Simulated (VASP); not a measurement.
Input of a VASP 6.6.1 run:

Contents of INCAR:

```
  ALGO = Normal
  EDIFF = 1E-6
  ENCUT = 500
  GGA = PE
  GGA_COMPAT = False
  ISIF = 2
  ISMEAR = -1
  LASPH = True
  LCHARG = True
  LELF = True
  LREAL = False
  LVHAR = True
  LWAVE = False
  NBANDS = 20
  NELM = 120
  PREC = Accurate
  SIGMA = 0.02
```

File KPOINTS:

```
k-points
0
Gamma
  6 6 4
```

The input POSCAR:

```
CdI2
1.0
    4.2440000000      0.0000000000      0.0000000000
   -2.1220000000      3.6754118100      0.0000000000
    0.0000000000      0.0000000000      6.8590000000
Cd I
1 2
Direct
    0.0000000000      0.0000000000      0.0000000000
    0.3333333333      0.6666666667      0.2346206153
    0.6666666667      0.3333333333      0.7508000000
```

Potentials or basis: VASP PAW PBE potentials, release 64 (Cd, I).

Launch:

```sh
$ cat potpaw_PBE.64/Cd/POTCAR potpaw_PBE.64/I/POTCAR > POTCAR
$ mpirun -np 1 vasp_std > vasp.out
```

Question: Estimate the largest force.

Answer: 0.575 eV/Å.

Question: Predict the band gap on the k mesh.

Answer: 2.50 eV (least direct gap 2.69 eV).

Question: What does it give for the pressure?

Answer: 2.9 GPa.

Stress tensor (GPa, compression positive):
```
2.80 0.00 0.00
0.00 2.80 0.00
0.00 0.00 3.13
```

Caveat: spin-orbit coupling is left out, which moves the levels of the heavy elements; this functional lacks dispersion, which binds layers or chains, so the pressure and a relaxed spacing across them are unreliable. A k mesh can miss the band edges.

Time and hardware: the PBE single point behind this (3 atoms in its input) needed 38 s of wall time on one MPI rank of Intel Xeon 8259CL. The host was shared with other jobs.
